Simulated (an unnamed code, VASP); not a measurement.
One calculation of Si, two programs

```xyz
8
Lattice="4.8369 0.0000 0.0000 0.0000 4.8369 0.0000 0.0000 0.0000 4.8369" Properties=species:S:1:pos:R:3 pbc="T T T"
Si    2.4185    2.4185    2.4185
Si    0.0000    0.0000    0.0000
Si    1.2092    0.0000    2.4185
Si    2.4185    1.2092    0.0000
Si    2.4185    3.6277    0.0000
Si    3.6277    0.0000    2.4185
Si    0.0000    2.4185    3.6277
Si    0.0000    2.4185    1.2092
```

Alike in both runs: functional r2SCAN; k mesh 8 × 8 × 8; occupations gaussian, width 0.1 eV; no spin polarisation.

The unnamed code relaxed the structure, and its values are those at the end. VASP's run is a single point on that final structure, the one shown.

```csv
,VASP,unnamed code
version,VASP 6.6.1,unnamed code
potentials or method,"VASP PAW PBE potentials, release 64 (Si)","scalar-relativistic, plane waves, PAW"
plane-wave cutoff (eV),520,500
valence electrons in the cell,32,32
```

```tsv
	VASP	unnamed code	unnamed code less VASP
gap on the k mesh at the Fermi level (eV)	none	none	-
pressure (GPa)	0.1	0.0	-0.06
```

VASP's potentials were made for PBE, not for r2SCAN. A gap of «none» marks a metal or a gap that the smearing closes. The functional is the same, so the differences come from potentials, cutoffs and numerics.
